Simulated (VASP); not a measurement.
# Re (R-3m) in VASP: a series of runs

The runs below take Re through single point, with PBE.

Program: VASP 6.6.1. These are calculated values, not measurements. Logs are shortened: lines on timing, memory, paths and dates and some standing lists are left out, and cuts for length are marked.

## 1. The cell of the first run

Symmetry: R-3m, No. 166, trigonal system. Conventional cell: a = 2.711 Å, b = 2.711 Å, c = 19.686 Å, α = 90.00°, β = 90.00°, γ = 120.00°. Within 3.5 Å of Re (site symmetry -3m) lie 12 Re at 2.69 to 2.71 Å. Re (site symmetry 3m) has 12 Re at 2.69 to 2.71 Å within 3.5 Å.

## 2. Single point, PBE (13.93 Å³/atom)

File INCAR:

```
SYSTEM = Re
  ALGO = Normal
  EDIFF = 1E-7
  ENCUT = 520
  GGA = PE
  ISIF = 2
  ISMEAR = -1
  LASPH = .True.
  LCHARG = .False.
  LREAL = .False.
  LWAVE = .False.
  NBANDS = 18
  NELM = 100
  PREC = Accurate
  SIGMA = 0.05
```

File KPOINTS:

```
k-points
0
Gamma
  15 15 15
  0 0 0
```

File POSCAR:

```
Re
1.0
    1.3556718956      0.7826975339      6.5618634312
   -1.3556718956      0.7826975339      6.5618634312
    0.0000000000     -1.5653950678      6.5618634312
Re
3
Direct
    0.0000000000      0.0000000000      0.0000000000
    0.2221738800      0.2221738800      0.2221738800
    0.7778261200      0.7778261200      0.7778261200
```

Potentials or basis: VASP PAW PBE potentials, release 64 (Re).

Command:

```console
cat potpaw_PBE.64/Re/POTCAR > POTCAR
mpirun -np 1 vasp_std > vasp.out
```

OUTCAR:

```text
SYSTEM = Re
   EDIFF = 1E-7
   ENCUT = 520
   GGA = PE
   ISIF = 2
   ISMEAR = -1
   LASPH = .True.
   LREAL = .False.
   NELM = 100
   PREC = Accurate

 ion  position               nearest neighbor table
   1  0.000  0.000  0.000-   3 2.69   3 2.69   2 2.69   2 2.69   3 2.69   2 2.69
   2  0.222  0.222  0.222-   3 2.69   3 2.69   3 2.69   1 2.69   1 2.69   1 2.69
   3  0.778  0.778  0.778-   2 2.69   2 2.69   2 2.69   1 2.69   1 2.69   1 2.69

  LATTYP: Found a trigonal (rhomboedric) cell.
 ALAT       =     6.7459998079
 COS(alpha) =     0.9192306603

  Lattice vectors:

 A1 = (   1.3556718956,   0.7826975339,   6.5618634312)
 A2 = (  -1.3556718956,   0.7826975339,   6.5618634312)
 A3 = (   0.0000000000,  -1.5653950678,   6.5618634312)

Analysis of symmetry for initial positions (statically):
=====================================================================
 Subroutine PRICEL returns:
 Original cell was already a primitive cell.

 Routine SETGRP: Setting up the symmetry group for a
 trigonal (rhombohedral) supercell.

 Subroutine GETGRP returns: Found 12 space group operations
 (whereof 12 operations were pure point group operations)
 out of a pool of 12 trial point group operations.

The static configuration has the point symmetry D_3d.

Analysis of symmetry for dynamics (positions and initial velocities):
=====================================================================
 Subroutine PRICEL returns:
 Original cell was already a primitive cell.

 Routine SETGRP: Setting up the symmetry group for a
 trigonal (rhombohedral) supercell.

 Subroutine GETGRP returns: Found 12 space group operations
 (whereof 12 operations were pure point group operations)
 out of a pool of 12 trial point group operations.

The dynamic configuration has the point symmetry D_3d.

 Subroutine INISYM returns: Found 12 space group operations
 (whereof 12 operations are pure point group operations),
 and found     1 'primitive' translations

----------------------------------------------------------------------------------------

                                     Primitive cell

  volume of cell :      41.7760

  direct lattice vectors                    reciprocal lattice vectors
     1.355671896  0.782697534  6.561863431     0.368820805  0.212938791  0.050798578
[... 79 lines left out ...]
   PREC   = accura    normal or accurate (medium, high low for compatibility)
   ISTART =      0    job   : 0-new  1-cont  2-samecut
   ICHARG =      2    charge: 1-file 2-atom 10-const
   ISPIN  =      1    spin polarized calculation?
   LNONCOLLINEAR =      F non collinear calculations
   LSORBIT =      F    spin-orbit coupling
   LASPH  =      T    aspherical Exc in radial PAW
   ENCUT  =  520.0 eV  38.22 Ry    6.18 a.u.  12.54 12.54 12.54*2*pi/ulx,y,z
   NELM   =    100;   NELMIN=  2; NELMDL= -5     # of ELM steps
   EDIFF  = 0.1E-06   stopping-criterion for ELM
   LREAL  =      F    real-space projection
   EDIFFG = 0.1E-05   stopping-criterion for IOM
   NSW    =      0    number of steps for IOM
   IBRION =     -1    ionic relax: 0-MD 1-quasi-New 2-CG
   NFREE  =      0    steps in history (QN), initial steepest desc. (CG)
   ISIF   =      2    stress and relaxation
   ISYM   =      2    0-nonsym 1-usesym 2-fastsym
   POTIM  = 0.5000    time-step for ionic-motion
   TEBEG  =    0.0;   TEEND  =   0.0 temperature during run
   PSTRESS=    0.0 pullay stress
   NELECT =      21.0000    total number of electrons
   NUPDOWN=      -1.0000    fix difference up-down
   EMIN   =  10.00;   EMAX   =-10.00  energy-range for DOS
   EFERMI =   0.00;   METHOD = LEGACY
   ISMEAR =    -1;   SIGMA  =   0.05  broadening in eV -4-tet -1-fermi 0-gaus
   EFERMI_NEDOS =   21; number of points for ismear=-14 and -15
   IALGO  =     38    algorithm
   IMIX   =      4    mixing-type and parameters
     AMIX     =   0.40;   BMIX     =  1.00
     AMIX_MAG =   1.60;   BMIX_MAG =  1.00
  volume/ion in A,a.u.               =      13.93        93.97
  Fermi-wavevector in a.u.,A,eV,Ry     =   1.301684  2.459826 23.053460  1.694381
  Thomas-Fermi vector in A             =   2.432802
   LORBIT       =      0    0 simple, 1 ext, 2 COOP (PROOUT), +10 PAW based schemes
   GGA     = PE    functional components
   LHFCALC =     F    Hartree Fock is set to
   AEXX    =    0.0000 exact exchange contribution
   IVDW    =     0    specifies the selected vdW correction
   LEPSILON=     F    determine dielectric tensor
   LRPA    =     F    only Hartree local field effects (RPA)
 non-spin polarized calculation
  energy-cutoff  :      520.00
  volume of cell :       41.78
 maximum number of plane-waves:      1142
   NGX = 25   NGY = 25   NGZ = 25

 number of electron      21.0000000 magnetization

 Free energy of the ion-electron system (eV)
  ---------------------------------------------------
  ext. energy  EPLUGINS =         0.00000000
  ---------------------------------------------------
  free energy    TOTEN  =       -36.98154900 eV

  energy without entropy =      -36.96220375  energy(sigma->0) =      -36.97187637

 E-fermi :   8.6758     XC(G=0): -14.0366

 val. band max:        8.6757751051   @ k =  -0.4667   0.2667   0.0000
 cond. band min:       8.6770339732   @ k =  -0.3333  -0.3333   0.1333
 fundamental gap:      0.0012588681
 Fermi energy:         8.6758285059

 k-point     1 :       0.0000    0.0000    0.0000
  band No.  band energies     occupation
      1      -1.6644      2.00000
      2       1.4468      2.00000
      3       1.5118      2.00000
      4       6.5353      2.00000
      5       6.5353      2.00000
      6       6.8090      2.00000
[... 481 lines left out ...]
      5       5.1284      2.00000
      6       5.7082      2.00000
[... 10 lines left out ...]
     17      12.8310      0.00000
     18      13.8973      0.00000

 [... further k-points ...]
[... 5 lines left out ...]
  --------------------------------------------------------------------------------------
  -------------------------------------------------------------------------------------
  Total        8.0513812      8.0513812      7.8157211      0.0000000     -0.0000000      0.0000000
  in kB      308.7834209    308.7834209    299.7454771      0.0000000     -0.0000000      0.0000000
  external PRESSURE =     305.7707730 kB  Pullay stress =       0.0000000 kB

 VOLUME and BASIS-vectors are now :
 -----------------------------------------------------------------------------
  energy-cutoff  :      520.00
  volume of cell :       41.78
      direct lattice vectors                 reciprocal lattice vectors
     1.355671896  0.782697534  6.561863431     0.368820805  0.212938791  0.050798578
    -1.355671896  0.782697534  6.561863431    -0.368820805  0.212938791  0.050798578
     0.000000000 -1.565395068  6.561863431     0.000000000 -0.425877582  0.050798578

 POSITION                                       TOTAL-FORCE (eV/Angst)
 -----------------------------------------------------------------------------------
      0.00000      0.00000      0.00000         0.000000      0.000000     -0.000000
      0.00000      0.00000      4.37362        -0.000000     -0.000000     -0.050659
      0.00000      0.00000     15.31197        -0.000000      0.000000      0.050659
 -----------------------------------------------------------------------------------
    total drift:                               -0.000000      0.000000     -0.000000

  FREE ENERGIE OF THE ION-ELECTRON SYSTEM (eV)
  ---------------------------------------------------
  free  energy   TOTEN  =       -36.9815489953 eV

  energy  without entropy=      -36.9622037542  energy(sigma->0) =      -36.97187637
```

OSZICAR:

```text
N       E                     dE             d eps       ncg     rms          rms(c)
DAV:   1     0.755344353322E+02    0.75534E+02   -0.97892E+03 23838   0.142E+03
DAV:   2    -0.308237391168E+02   -0.10636E+03   -0.96949E+02 22888   0.415E+02
DAV:   3    -0.384508463021E+02   -0.76271E+01   -0.66030E+01 19756   0.223E+02
DAV:   4    -0.389106351337E+02   -0.45979E+00   -0.43488E+00 21050   0.352E+01
DAV:   5    -0.389277602680E+02   -0.17125E-01   -0.16878E-01 20560   0.598E+00    0.582E+01
DAV:   6    -0.375433620682E+02    0.13844E+01   -0.11455E+00 21058   0.261E+01    0.258E+01
DAV:   7    -0.371313469681E+02    0.41202E+00   -0.17762E+00 24586   0.306E+01    0.301E+00
DAV:   8    -0.369925041326E+02    0.13884E+00   -0.59110E-01 23840   0.163E+01    0.457E-01
DAV:   9    -0.369826141514E+02    0.98900E-02   -0.22760E-02 19754   0.117E+00    0.184E-01
DAV:  10    -0.369816019495E+02    0.10122E-02   -0.15315E-03 23152   0.805E-01    0.963E-02
DAV:  11    -0.369815432130E+02    0.58737E-04   -0.18855E-04 20996   0.115E-01    0.455E-02
DAV:  12    -0.369815472500E+02   -0.40371E-05   -0.18599E-05 19766   0.709E-02    0.253E-02
DAV:  13    -0.369815491971E+02   -0.19471E-05   -0.19017E-06 18032   0.212E-02    0.875E-03
DAV:  14    -0.369815490255E+02    0.17159E-06   -0.95651E-08  8408   0.993E-03    0.233E-03
DAV:  15    -0.369815489953E+02    0.30189E-07   -0.48565E-08  7590   0.629E-03
   1 F= -.36981549E+02 E0= -.36971876E+02  d E =-.193452E-01
```

Run time: 14 min. Hardware: 1 thread of AMD EPYC 9R45 (Zen 5), shared host; peak memory 0.46 GiB.

What came out:

| Item | Value |
| --- | --- |
| Free energy | -36.9815 eV |
| Pressure | 30.6 GPa |
| Largest force | 0.051 eV/Å |
| Band gap on the k mesh | zero (an odd number of electrons rules out a gap without spin polarisation) |

Forces in eV/Å, atoms in the order of the input:
```
Re   0.000  0.000  0.000
Re   0.000  0.000 -0.051
Re   0.000  0.000  0.051
```

Caveat: the cell stands under pressure; spin-orbit coupling is left out, which moves the levels of the heavy elements.

## 3. Single point, PBE (14.52 Å³/atom)

This run uses another cell than the first one, of 14.52 Å³/atom.

File INCAR:

```
PREC = Accurate
ENCUT = 520
EDIFF = 1E-6
ISMEAR = -1
SIGMA = 0.05
LREAL = False
LASPH = True
NELM = 60
ALGO = Normal
ISIF = 2
LWAVE = False
LCHARG = False
GGA = PE
NBANDS = 18
```

File KPOINTS:

```
Automatic mesh
0
Gamma
  15 15 15
```

File POSCAR:

```
Re
1.0
    1.3746347977      0.7936457705      6.6536496326
   -1.3746347977      0.7936457705      6.6536496326
    0.0000000000     -1.5872915410      6.6536496326
Re
3
Direct
    0.0000000000      0.0000000000      0.0000000000
    0.2221738800      0.2221738800      0.2221738800
    0.7778261200      0.7778261200      0.7778261200
```

Potentials or basis: VASP PAW PBE potentials, release 64 (Re).

Command:

```console
cat potpaw_PBE.64/Re/POTCAR > POTCAR
mpirun -np 1 vasp_std > vasp.out
```

Run time: 14 min. Hardware: 1 thread of AMD EPYC 9R45 (Zen 5), shared host; peak memory 0.51 GiB.

Results (log left out):

```
Free energy            : -37.2112 eV
Pressure               : 11.3 GPa
Largest force          : 0.033 eV/Å
Band gap on the k mesh : zero (an odd number of electrons rules out a gap without spin polarisation)
```

Forces on the atoms (eV/Å):
```
Re   0.000  0.000  0.000
Re   0.000  0.000 -0.033
Re   0.000  0.000  0.033
```

Stress tensor (GPa, compression positive):
```
11.55  0.00  0.00
 0.00 11.55  0.00
 0.00  0.00 10.69
```

Levels at points of the mesh, in eV from the Fermi level:
```csv
k point,band 8,band 9,band 10,band 11,band 12,band 13
"(0.00, 0.00, 0.00)",-1.66,-1.59,-1.59,-1.19,-1.19,0.56
```

Caveat: the cell stands under pressure; spin-orbit coupling is left out, which moves the levels of the heavy elements.

## 4. Single point, PBE (14.96 Å³/atom)

This run uses another cell than the first one, of 14.96 Å³/atom.

File INCAR:

```
SYSTEM = Re
PREC = Accurate ; ENCUT = 520
EDIFF = 1E-6 ; ISMEAR = -1
SIGMA = 0.05 ; LREAL = .FALSE.
LASPH = .TRUE. ; NELM = 80
ALGO = Normal ; ISIF = 2
LWAVE = .FALSE. ; LCHARG = .FALSE.
GGA = PE ; NBANDS = 18
```

File KPOINTS:

```
Automatic mesh
0
G
  15 15 15
  0 0 0
```

File POSCAR:

```
Re
1.0
    1.3885209375      0.8016629370      6.7208627639
   -1.3885209375      0.8016629370      6.7208627639
    0.0000000000     -1.6033258741      6.7208627639
Re
3
Direct
    0.0000000000      0.0000000000      0.0000000000
    0.2221738800      0.2221738800      0.2221738800
    0.7778261200      0.7778261200      0.7778261200
```

Command:

```console
cat potpaw_PBE.64/Re/POTCAR > POTCAR
mpirun -np 1 vasp_std > vasp.out
```

Run time: 14 min. Hardware: 1 thread of AMD EPYC 9R45 (Zen 5), shared host; peak memory 0.52 GiB.

Results (log left out):

* Free energy: -37.2551 eV
* Pressure: -0.7 GPa
* Largest force: 0.020 eV/Å
* Band gap on the k mesh: zero (an odd number of electrons rules out a gap without spin polarisation)

Forces on the atoms (eV/Å):
```
Re   0.000  0.000  0.000
Re   0.000  0.000 -0.020
Re   0.000  0.000  0.020
```

Stress tensor (GPa, compression positive):
```
-0.38  0.00  0.00
 0.00 -0.38  0.00
 0.00  0.00 -1.24
```

Levels at points of the mesh, in eV from the Fermi level:
| k point | band 8 | band 9 | band 10 | band 11 | band 12 | band 13 |
| --- | --- | --- | --- | --- | --- | --- |
| (0.00, 0.00, 0.00) | -1.59 | -1.51 | -1.51 | -1.13 | -1.13 | 0.54 |

Caveat: spin-orbit coupling is left out, which moves the levels of the heavy elements.

## 5. Single point, PBE (15.41 Å³/atom)

This run uses another cell than the first one, of 15.41 Å³/atom.

File INCAR:

```
SYSTEM = Re
PREC     = Accurate       ! precision mode
ENCUT    = 520            ! plane-wave cutoff, eV
EDIFF    = 1E-7           ! SCF threshold, eV
ISMEAR   = -1             ! smearing method
SIGMA    = 0.05           ! smearing width, eV
LREAL    = .FALSE.        ! projectors in reciprocal space
LASPH    = .TRUE.         ! aspherical terms in the spheres
NELM     = 80             ! most SCF steps
ALGO     = Normal         ! electronic algorithm
ISIF     = 2              ! what is computed and relaxed
LWAVE    = .FALSE.        ! write WAVECAR
LCHARG   = .FALSE.        ! write CHGCAR
GGA      = PE             ! functional
NBANDS   = 18             ! bands
```

KPOINTS is that of step 4.

File POSCAR:

```
Re
1.0
    1.4021347560      0.8095228788      6.7867577774
   -1.4021347560      0.8095228788      6.7867577774
    0.0000000000     -1.6190457577      6.7867577774
Re
3
Direct
    0.0000000000      0.0000000000      0.0000000000
    0.2221738800      0.2221738800      0.2221738800
    0.7778261200      0.7778261200      0.7778261200
```

Potentials or basis: VASP PAW PBE potentials, release 64 (Re).

Command:

```console
cat potpaw_PBE.64/Re/POTCAR > POTCAR
mpirun -np 1 vasp_std > vasp.out
```

OUTCAR:

```text
SYSTEM = Re
   PREC = Accurate
   ENCUT = 520
   EDIFF = 1E-7
   ISMEAR = -1
   LREAL = .FALSE.
   LASPH = .TRUE.
   NELM = 80
   ISIF = 2
   GGA = PE

 ion  position               nearest neighbor table
   1  0.000  0.000  0.000-   3 2.78   3 2.78   2 2.78   2 2.78   3 2.78   2 2.78
   2  0.222  0.222  0.222-   3 2.78   3 2.78   3 2.78   1 2.78   1 2.78   1 2.78
   3  0.778  0.778  0.778-   2 2.78   2 2.78   2 2.78   1 2.78   1 2.78   1 2.78

  LATTYP: Found a trigonal (rhomboedric) cell.
 ALAT       =     6.9772050489
 COS(alpha) =     0.9192306603

  Lattice vectors:

 A1 = (   1.4021347560,   0.8095228788,   6.7867577774)
 A2 = (  -1.4021347560,   0.8095228788,   6.7867577774)
 A3 = (   0.0000000000,  -1.6190457577,   6.7867577774)

Analysis of symmetry for initial positions (statically):
=====================================================================
 Subroutine PRICEL returns:
 Original cell was already a primitive cell.

 Routine SETGRP: Setting up the symmetry group for a
 trigonal (rhombohedral) supercell.

 Subroutine GETGRP returns: Found 12 space group operations
 (whereof 12 operations were pure point group operations)
[... 160 lines left out ...]
  ext. energy  EPLUGINS =         0.00000000
  ---------------------------------------------------
  free energy    TOTEN  =       -37.20750812 eV

  energy without entropy =      -37.18590000  energy(sigma->0) =      -37.19670406

 E-fermi :   7.4183     XC(G=0): -13.4774

 val. band max:        7.4114083519   @ k =  -0.1333   0.1333   0.1333
 cond. band min:       7.4184540078   @ k =  -0.3333  -0.4667   0.1333
 fundamental gap:      0.0070456559
 Fermi energy:         7.4183117362

 k-point     1 :       0.0000    0.0000    0.0000
  band No.  band energies     occupation
      1      -2.2218      2.00000
      2       0.7987      2.00000
      3       0.8580      2.00000
      4       5.5866      2.00000
      5       5.5866      2.00000
      6       5.6418      2.00000
[... 481 lines left out ...]
      5       4.3011      2.00000
      6       4.8423      2.00000
[... 10 lines left out ...]
     17      10.9748      0.00000
     18      11.9047      0.00000

 [... further k-points ...]
[... 5 lines left out ...]
  --------------------------------------------------------------------------------------
  -------------------------------------------------------------------------------------
  Total       -3.0240034     -3.0240034     -3.2821244      0.0000000      0.0000000      0.0000000
  in kB     -104.8239133   -104.8239133   -113.7714086      0.0000000      0.0000000      0.0000000
  external PRESSURE =    -107.8064118 kB  Pullay stress =       0.0000000 kB

 VOLUME and BASIS-vectors are now :
 -----------------------------------------------------------------------------
  energy-cutoff  :      520.00
  volume of cell :       46.22
      direct lattice vectors                 reciprocal lattice vectors
     1.402134756  0.809522879  6.786757777     0.356599106  0.205882590  0.049115254
    -1.402134756  0.809522879  6.786757777    -0.356599106  0.205882590  0.049115254
     0.000000000 -1.619045758  6.786757777     0.000000000 -0.411765179  0.049115254

 POSITION                                       TOTAL-FORCE (eV/Angst)
 -----------------------------------------------------------------------------------
      0.00000      0.00000      0.00000         0.000000      0.000000      0.000000
      0.00000     -0.00000      4.52352         0.000000      0.000000     -0.007956
      0.00000     -0.00000     15.83675         0.000000     -0.000000      0.007956
 -----------------------------------------------------------------------------------
    total drift:                                0.000000     -0.000000     -0.000000

  FREE ENERGIE OF THE ION-ELECTRON SYSTEM (eV)
  ---------------------------------------------------
  free  energy   TOTEN  =       -37.2075081180 eV

  energy  without entropy=      -37.1859000049  energy(sigma->0) =      -37.19670406
```

stdout:

```text
POSCAR found type information on POSCAR Re
 POSCAR found :  1 types and       3 ions
 scaLAPACK will be used
 LDA part: xc-table for (Slater+PW92), standard interpolation
 POSCAR, INCAR and KPOINTS ok, starting setup
 FFT: planning ... GRIDC
 FFT: planning ... GRID_SOFT
 FFT: planning ... GRID
 WAVECAR not read
 entering main loop
```

It took 19 min on 1 thread of AMD EPYC 9R45 (Zen 5), shared host; peak memory 0.52 GiB.

Results:

- Free energy: -37.2075 eV
- Pressure: -10.8 GPa
- Largest force: 0.008 eV/Å
- Band gap on the k mesh: zero (an odd number of electrons rules out a gap without spin polarisation)

Forces in eV/Å, atoms in the order of the input:
```
Re   0.000  0.000  0.000
Re   0.000  0.000 -0.008
Re   0.000  0.000  0.008
```

Levels at points of the mesh, in eV from the Fermi level:
```csv
k point,band 7,band 8,band 9,band 10,band 11,band 12,band 13,band 14
"(0.00, 0.00, 0.00)",-1.73,-1.52,-1.44,-1.44,-1.09,-1.09,0.52,0.52
```

Caveat: the cell stands under tension; spin-orbit coupling is left out, which moves the levels of the heavy elements.

## 6. The runs side by side

```csv
cell,gap on the mesh (eV),pressure (GPa),largest force (eV/Å)
"a = 6.746 Å, angles 23.2°, 3 atoms",none,30.6,0.05
"a = 6.840 Å, angles 23.2°, 3 atoms",none,11.3,0.03
"a = 6.909 Å, angles 23.2°, 3 atoms",none,-0.7,0.02
"a = 6.977 Å, angles 23.2°, 3 atoms",none,-10.8,0.01
```

Alike in all rows: task single point; level PBE; potentials or basis VASP PAW PBE potentials, release 64 (Re); no spin polarisation; k mesh 15 × 15 × 15; cutoff (eV) 520; smearing fermi-dirac 0.05 eV.

Caveats: spin-orbit coupling is left out, which moves the levels of the heavy elements; the cell stands under pressure (at least some runs); the cell stands under tension (at least some runs).

Absolute energies hang on the potentials; compare differences alone.
